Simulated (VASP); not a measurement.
# KF (Fmmm) in VASP: further runs, part 2 of 2

VASP 6.6.1.

### 4 Single point, PBE (normal strain along x -0.0175, normal strain along z +0.1125)

The input, INCAR:

```
SYSTEM = KF
ALGO = Normal ; EDIFF = 1E-6
ENCUT = 520 ; GGA = PE
ISIF = 2 ; ISMEAR = 0
LASPH = .True. ; LCHARG = .True.
LELF = .True. ; LREAL = .False.
LVHAR = .True. ; LWAVE = .False.
NBANDS = 15 ; NELM = 80
PREC = Accurate ; SIGMA = 0.05
```

The input, KPOINTS:

```
k-points
0
Gamma
  8 8 8
  0 0 0
```

The input, POSCAR:

```
KF
1.0
    0.0000000000      2.7105354767      3.0154707178
    2.6631011059      0.0000000000      3.0154707178
    2.6631011059      2.7105354767      0.0000000000
K F
1 1
Direct
    0.0000000000      0.0000000000      0.0000000000
    0.5000000000      0.5000000000      0.5000000000
```

Potentials or basis: VASP PAW PBE potentials, release 64 (K_sv, F).

Command:

```console
> cat potpaw_PBE.64/K_sv/POTCAR potpaw_PBE.64/F/POTCAR > POTCAR
> mpirun -np 1 vasp_std > vasp.out
```

OUTCAR:

```text
SYSTEM = KF
   EDIFF = 1E-6
   ENCUT = 520
   GGA = PE
   ISIF = 2
   ISMEAR = 0
   LASPH = .True.
   LREAL = .False.
   NELM = 80
   PREC = Accurate

 ion  position               nearest neighbor table
   1  0.000  0.000  0.000-   2 2.66   2 2.66   2 2.71   2 2.71
   2  0.500  0.500  0.500-   1 2.66   1 2.66   1 2.71   1 2.71

  LATTYP: Found a face centered orthorhombic cell.
 ALAT       =     5.3262022118
 B/A-ratio  =     1.0178117048
 C/A-ratio  =     1.1323155216

  Lattice vectors:

 A1 = (   0.0000000000,   2.7105354767,   3.0154707178)
 A2 = (   2.6631011059,   0.0000000000,   3.0154707178)
 A3 = (   2.6631011059,   2.7105354767,   0.0000000000)

Analysis of symmetry for initial positions (statically):
=====================================================================
 Subroutine PRICEL returns:
 Original cell was already a primitive cell.

 Routine SETGRP: Setting up the symmetry group for a
 face centered orthorhombic supercell.

 Subroutine GETGRP returns: Found  8 space group operations
 (whereof  8 operations were pure point group operations)
 out of a pool of  8 trial point group operations.

The static configuration has the point symmetry D_2h.

Analysis of symmetry for dynamics (positions and initial velocities):
=====================================================================
 Subroutine PRICEL returns:
 Original cell was already a primitive cell.

 Routine SETGRP: Setting up the symmetry group for a
 face centered orthorhombic supercell.

 Subroutine GETGRP returns: Found  8 space group operations
 (whereof  8 operations were pure point group operations)
 out of a pool of  8 trial point group operations.

The dynamic configuration has the point symmetry D_2h.

 Subroutine INISYM returns: Found  8 space group operations
 (whereof  8 operations are pure point group operations),
 and found     1 'primitive' translations

----------------------------------------------------------------------------------------

                                     Primitive cell

  volume of cell :      43.5339

  direct lattice vectors                    reciprocal lattice vectors
     0.000000000  2.710535477  3.015470718    -0.187751039  0.184465396  0.165811592
     2.663101106  0.000000000  3.015470718     0.187751039 -0.184465396  0.165811592
     2.663101106  2.710535477  0.000000000     0.187751039  0.184465396 -0.165811592

  length of vectors
     4.054635153  4.023079809  3.799882902     0.311081049  0.311081049  0.311081049

  position of ions in fractional coordinates (direct lattice)
     0.000000000  0.000000000  0.000000000
     0.500000000  0.500000000  0.500000000

  ion indices of the primitive-cell ions
   primitive index   ion index
                 1           1
                 2           2

----------------------------------------------------------------------------------------

 KPOINTS: k-points

Automatic generation of k-mesh.
 Grid dimensions read from file:
 generate k-points for:    8    8    8

 Generating k-lattice:

  Cartesian coordinates                     Fractional coordinates (reciprocal lattice)
    -0.023468880  0.023058174  0.020726449     0.125000000  0.000000000  0.000000000
     0.023468880 -0.023058174  0.020726449     0.000000000  0.125000000  0.000000000
     0.023468880  0.023058174 -0.020726449    -0.000000000 -0.000000000  0.125000000

  Length of vectors
     0.038885131  0.038885131  0.038885131

  Shift w.r.t. Gamma in fractional coordinates (k-lattice)
     0.000000000  0.000000000  0.000000000

 Subroutine IBZKPT returns following result:
 ===========================================

 Found     95 irreducible k-points:

 Following reciprocal coordinates:
            Coordinates               Weight
  0.000000  0.000000  0.000000      1.000000
  0.125000  0.000000  0.000000      8.000000
  0.250000  0.000000  0.000000      8.000000
  0.375000  0.000000  0.000000      8.000000
  0.500000  0.000000  0.000000      4.000000
  0.125000  0.125000  0.000000      2.000000
[... 16 lines left out ...]
  0.250000  0.000000  0.125000      8.000000
  0.375000  0.000000  0.125000      8.000000
 [... further k-points ...]
   k-points           NKPTS =     95   k-points in BZ     NKDIM =     95   number of bands    NBANDS=     15
   number of dos      NEDOS =    301   number of ions     NIONS =      2
   total plane-waves  NPLWV =  25200
   dimension x,y,z NGX =    30 NGY =   30 NGZ =   28
   dimension x,y,z NGXF=    60 NGYF=   60 NGZF=   56
   ions per type =               1   1
   NGX,Y,Z   is equivalent  to a cutoff of  12.30, 12.40, 12.25 a.u.
   NGXF,Y,Z  is equivalent  to a cutoff of  24.60, 24.79, 24.50 a.u.
 SYSTEM =  KF
   PREC   = accura    normal or accurate (medium, high low for compatibility)
   ISTART =      0    job   : 0-new  1-cont  2-samecut
   ICHARG =      2    charge: 1-file 2-atom 10-const
   ISPIN  =      1    spin polarized calculation?
   LNONCOLLINEAR =      F non collinear calculations
   LSORBIT =      F    spin-orbit coupling
   LASPH  =      T    aspherical Exc in radial PAW
   ENCUT  =  520.0 eV  38.22 Ry    6.18 a.u.   7.54  7.48  7.07*2*pi/ulx,y,z
   NELM   =     80;   NELMIN=  2; NELMDL= -5     # of ELM steps
   EDIFF  = 0.1E-05   stopping-criterion for ELM
   LREAL  =      F    real-space projection
[... 7 lines left out ...]
   TEBEG  =    0.0;   TEEND  =   0.0 temperature during run
   PSTRESS=    0.0 pullay stress
   NELECT =      16.0000    total number of electrons
   NUPDOWN=      -1.0000    fix difference up-down
   EMIN   =  10.00;   EMAX   =-10.00  energy-range for DOS
   EFERMI =   0.00;   METHOD = LEGACY
   ISMEAR =     0;   SIGMA  =   0.05  broadening in eV -4-tet -1-fermi 0-gaus
   EFERMI_NEDOS =   21; number of points for ismear=-14 and -15
   IALGO  =     38    algorithm
   IMIX   =      4    mixing-type and parameters
     AMIX     =   0.40;   BMIX     =  1.00
     AMIX_MAG =   1.60;   BMIX_MAG =  1.00
  volume/ion in A,a.u.               =      21.77       146.89
  Fermi-wavevector in a.u.,A,eV,Ry     =   1.172660  2.216007 18.709808  1.375132
  Thomas-Fermi vector in A             =   2.309085
   LORBIT       =      0    0 simple, 1 ext, 2 COOP (PROOUT), +10 PAW based schemes
   GGA     = PE    functional components
   LHFCALC =     F    Hartree Fock is set to
   AEXX    =    0.0000 exact exchange contribution
   IVDW    =     0    specifies the selected vdW correction
   LEPSILON=     F    determine dielectric tensor
   LRPA    =     F    only Hartree local field effects (RPA)
 non-spin polarized calculation
 Gauss-broadening in eV      SIGMA  =   0.05
  energy-cutoff  :      520.00
  volume of cell :       43.53
 maximum number of plane-waves:      1189
   NGX = 15   NGY = 15   NGZ = 15

 number of electron      16.0000006 magnetization

 Free energy of the ion-electron system (eV)
  ---------------------------------------------------
  ext. energy  EPLUGINS =         0.00000000
  ---------------------------------------------------
  free energy    TOTEN  =        -8.24920650 eV

  energy without entropy =       -8.24920650  energy(sigma->0) =       -8.24920650

 E-fermi :  -2.7560     XC(G=0):  -7.8076

 val. band max:       -3.0833171814   @ k =   0.0000   0.0000   0.0000
 cond. band min:       2.3682257640   @ k =   0.0000   0.0000   0.0000
 fundamental gap:      5.4515429454
 Fermi energy:        -2.7560084373

 k-point     1 :       0.0000    0.0000    0.0000
  band No.  band energies     occupation
      1     -29.6033      2.00000
      2     -21.7238      2.00000
      3     -12.9874      2.00000
      4     -12.9096      2.00000
      5     -12.9074      2.00000
      6      -3.1697      2.00000
      7      -3.1066      2.00000
      8      -3.0833      2.00000
      9       2.3682      0.00000
     10       6.8507      0.00000
     11       7.4048      0.00000
     12       7.4843      0.00000
     13       8.2913      0.00000
     14       9.2178      0.00000
     15      13.0462      0.00000
[... 397 lines left out ...]
 k-point    24 :       0.3750    0.0000    0.1250
  band No.  band energies     occupation
      1     -29.5570      2.00000
      2     -21.7600      2.00000
      3     -13.0972      2.00000
      4     -13.0084      2.00000
      5     -12.9378      2.00000
      6      -3.6424      2.00000
      7      -3.3339      2.00000
      8      -3.2901      2.00000
      9       4.6896      0.00000
     10       6.1773      0.00000
     11       8.1471      0.00000
     12       8.4741      0.00000
     13       9.5972      0.00000
     14       9.8992      0.00000
     15      12.8575      0.00000

 [... further k-points ...]

------------------------ aborting loop because EDIFF is reached ----------------------------------------

  FORCE on cell =-STRESS in cart. coord.  units (eV):
  Direction    XX          YY          ZZ          XY          YZ          ZX
  --------------------------------------------------------------------------------------
  -------------------------------------------------------------------------------------
  Total       -0.0534813     -0.2639325     -0.8272163      0.0000000      0.0000000      0.0000000
  in kB       -1.9682699     -9.7134953    -30.4440073      0.0000000      0.0000000      0.0000000
  external PRESSURE =     -14.0419242 kB  Pullay stress =       0.0000000 kB

 VOLUME and BASIS-vectors are now :
 -----------------------------------------------------------------------------
  energy-cutoff  :      520.00
  volume of cell :       43.53
      direct lattice vectors                 reciprocal lattice vectors
     0.000000000  2.710535477  3.015470718    -0.187751039  0.184465396  0.165811592
     2.663101106  0.000000000  3.015470718     0.187751039 -0.184465396  0.165811592
     2.663101106  2.710535477  0.000000000     0.187751039  0.184465396 -0.165811592

 POSITION                                       TOTAL-FORCE (eV/Angst)
 -----------------------------------------------------------------------------------
      0.00000      0.00000      0.00000         0.000000      0.000000      0.000000
      2.66310      2.71054      3.01547         0.000000      0.000000     -0.000000
 -----------------------------------------------------------------------------------
    total drift:                                0.000000      0.000000      0.000000

  FREE ENERGIE OF THE ION-ELECTRON SYSTEM (eV)
  ---------------------------------------------------
  free  energy   TOTEN  =        -8.2492064964 eV

  energy  without entropy=       -8.2492064964  energy(sigma->0) =       -8.24920650
```

OSZICAR:

```text
N       E                     dE             d eps       ncg     rms          rms(c)
DAV:   1     0.105751240383E+03    0.10575E+03   -0.79853E+03  2858   0.101E+03
DAV:   2    -0.501556227002E+01   -0.11077E+03   -0.10199E+03  3830   0.276E+02
DAV:   3    -0.946678391338E+01   -0.44512E+01   -0.44347E+01  3753   0.488E+01
DAV:   4    -0.958415676853E+01   -0.11737E+00   -0.11736E+00  3901   0.740E+00
DAV:   5    -0.958566766044E+01   -0.15109E-02   -0.15109E-02  3854   0.704E-01    0.631E+00
DAV:   6    -0.829065205410E+01    0.12950E+01   -0.38064E+00  3116   0.140E+01    0.359E+00
DAV:   7    -0.825373838231E+01    0.36914E-01   -0.74961E-02  3368   0.226E+00    0.200E+00
DAV:   8    -0.824641381535E+01    0.73246E-02   -0.60008E-02  3270   0.235E+00    0.210E-01
DAV:   9    -0.824834290196E+01   -0.19291E-02   -0.40244E-03  3508   0.510E-01    0.123E-01
DAV:  10    -0.824908262502E+01   -0.73972E-03   -0.59283E-04  3034   0.201E-01    0.642E-02
DAV:  11    -0.824920545342E+01   -0.12283E-03   -0.12323E-04  3130   0.925E-02    0.189E-02
DAV:  12    -0.824920568577E+01   -0.23235E-06   -0.12232E-05  3460   0.325E-02    0.323E-03
DAV:  13    -0.824920649636E+01   -0.81058E-06   -0.22203E-06  3157   0.128E-02
   1 F= -.82492065E+01 E0= -.82492065E+01  d E =-.155039E-22
```

It took 69 s on 1 thread of Intel Xeon Platinum 8259CL at 2.50GHz (Skylake/Cascade Lake), shared host; peak memory 0.2 GiB.

What came out:

* Free energy: -8.2492 eV
* Pressure: -1.4 GPa
* Band gap on the k mesh: 5.45 eV

Caveat: the cell differs from its parent crystal (normal strain along x -0.0175, normal strain along z +0.1125). A k mesh can miss the band edges.

### 5 Summary

| cell | gap on the mesh (eV) | pressure (GPa) |
| --- | --- | --- |
| a = 3.980, b = 4.012, c = 3.867 Å, angles 60.6, 61.5, 57.9°, 2 atoms | 5.49 | -1.9 |
| a = 3.906, b = 4.006, c = 3.935 Å, angles 58.9, 61.4, 59.6°, 2 atoms | 5.50 | -2.0 |
| a = 4.055, b = 4.023, c = 3.800 Å, angles 62.4, 61.5, 56.1°, 2 atoms | 5.45 | -1.4 |

Alike in all rows: task single point; level PBE; potentials or basis VASP PAW PBE potentials, release 64 (K_sv, F); no spin polarisation; k mesh 8 × 8 × 8; cutoff (eV) 520; smearing gaussian 0.05 eV.

Total energies depend on the potentials used, so only differences within one code and one set of settings carry meaning.
